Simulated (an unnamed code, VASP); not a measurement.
## Two plane-wave programs on AlB2P3

```
Al B P
1.0
     3.41717    0.00000    0.00000
    -1.70858    2.95935    0.00000
     0.00000    0.00000    8.64346
Al B P
1 2 3
Cartesian
  0.0000 1.9729 5.7980
  0.0000 0.0000 0.1660
  1.7086 0.9865 2.7548
  0.0000 0.0000 2.1369
  1.7086 0.9865 4.7301
  0.0000 1.9729 8.1837
```

Alike in both runs: task relaxation of cell and atoms; functional PBE; k mesh 12 × 12 × 4; occupations gaussian, width 0.01 eV; no spin polarisation.

|  | VASP | unnamed code |
| --- | --- | --- |
| version | VASP 6.6.1 | unnamed code |
| potentials or method | VASP PAW PBE potentials, release 64 (Al, B, P) | scalar-relativistic, plane waves, PAW |
| plane-wave cutoff (eV) | 600 | 420 |
| valence electrons in the cell | 24 | 24 |

VASP gave:

```
gap on the k mesh at the Fermi level, each at its own relaxed structure (eV)  : 0.21
relaxed volume (Å³/atom)                                                      : 14.54
relaxed length of the cell vector where the two differ most in proportion (Å) : 8.645
```

**Question.** What did the unnamed code give for the same quantities?

**Answer.** gap on the k mesh at the Fermi level, each at its own relaxed structure (eV): 0.22; relaxed volume (Å³/atom): 14.56; relaxed length of the cell vector where the two differ most in proportion (Å): 8.650.

Run times:

|  | VASP | unnamed code |
| --- | --- | --- |
| wall time | not given | 102 s |
| run on | 1 core | 1 thread |
| processor | AMD EPYC 9R45 (Zen 5) | Intel Xeon at 2.5 GHz (Skylake/Cascade Lake) |
| launch command | `mpirun -np 1 vasp_std > vasp.out` | `dft run input.yaml --threads 1 --pin off --max-ram 2560MiB --backend cpu --events-out ev --progress --plain --runs-dir out` |

Each run was timed once on a shared host, so it is rough. The unnamed code's time covers its whole relaxation, of 4 steps. The unnamed code was a development build. These times show the scale of the cost.
